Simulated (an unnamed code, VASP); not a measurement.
## Be4ZnTe: VASP beside the unnamed code

The input INCAR:

```
SYSTEM = Be4ZnTe
PREC = Accurate
ENCUT = 600
EDIFF = 1E-7
ISMEAR = 0
SIGMA = 0.1
LREAL = .FALSE.
LASPH = .TRUE.
NELM = 120
ALGO = Normal
ISIF = 3
LWAVE = .FALSE.
LCHARG = .FALSE.
GGA = PE
IBRION = 2
NSW = 100
EDIFFG = -0.01
GGA_COMPAT = .FALSE.
NELMIN = 4
```

File KPOINTS:

```
Automatic mesh
0
G
  12 12 6
  0 0 0
```

POSCAR

```
Be4ZnTe
1.0
    3.7815352326      0.0000000000      0.0000000000
   -1.8907676163      3.2749055767      0.0000000000
    0.0000000000      0.0000000000      7.1150666168
Be Zn Te
4 1 1
Direct
    0.0004745182      0.3327449008      0.5845005395
    0.3333333333      0.6666666667      0.8496262868
    0.6672550992      0.6677296174      0.5845005395
    0.3322703826      0.9995254818      0.5845005395
    0.6666666667      0.3333333333      0.2958792906
    0.0000000000      0.0000000000      0.0109928042
```

Input for the unnamed code:

```yaml
crystal:
  lattice:
    - [3.7815352326, 0.0, 0.0]
    - [-1.8907676163, 3.2749055767, 0.0]
    - [0.0, 0.0, 7.1150666168]
  atoms:
    - { symbol: Be, position: [0.0004745182, 0.3327449008, 0.5845005395] }
    - { symbol: Be, position: [0.3333333333, 0.6666666667, 0.8496262868] }
    - { symbol: Be, position: [0.6672550992, 0.6677296174, 0.5845005395] }
    - { symbol: Be, position: [0.3322703826, 0.9995254818, 0.5845005395] }
    - { symbol: Zn, position: [0.6666666667, 0.3333333333, 0.2958792906] }
    - { symbol: Te, position: [0.0, 0.0, 0.0109928042] }
basis:
  ecutwfc: 420
kpoints:
  mp_grid: { grid: [12, 12, 6] }
hamiltonian:
  xc: pbe
scf:
  occupations: { method: gaussian, width: 0.1 }
output:
  forces: true
  stress: true
  eigenvalues: true
relax:
  adjacent_minimum: "off"
  f_tol: 0.01
  max_steps: 80
  cell: { stress_tol: 0.05 }
```

Alike in both runs: task relaxation of cell and atoms; functional PBE; k mesh 12 × 12 × 6; occupations gaussian, width 0.1 eV; no spin polarisation.

```csv
,VASP,unnamed code
version,VASP 6.6.1,unnamed code
potentials or method,"VASP PAW PBE potentials, release 64 (Be, Zn, Te)","scalar-relativistic, plane waves, PAW"
plane-wave cutoff (eV),600,420
valence electrons in the cell,26,36
```

|  | VASP | unnamed code | unnamed code less VASP |
| --- | --- | --- | --- |
| gap on the k mesh at the Fermi level, each at its own relaxed structure (eV) | none | none | - |
| relaxed volume (Å³/atom) | 14.70 | 14.67 | -0.025 |
| relaxed length of the cell vector where the two differ most in proportion (Å) | 7.151 | 7.146 | -0.0050 |

A gap of «none» marks a metal or a gap that the smearing closes. VASP's potentials hold 26 valence electrons a cell and the unnamed code's 36, so a difference there can come from the potentials and not from the codes.

Spin-orbit coupling is off throughout.

Time and hardware:

|  | VASP | unnamed code |
| --- | --- | --- |
| wall time | not given | 88 s |
| run on | 1 core | 1 thread |
| processor | Intel Xeon Platinum 8488C (Sapphire Rapids) | Intel Xeon 6975P-C (Granite Rapids) |
| launch command | `mpirun -np 1 vasp_std > vasp.out` | `dft run input.yaml --threads 1 --pin off --max-ram 2560MiB --backend cpu --events-out ev --progress --plain --runs-dir out` |

Each time is that of a single run on a host shared with other jobs, which can slow it. The unnamed code's time covers its whole relaxation, of 6 steps. The unnamed code was a development build.
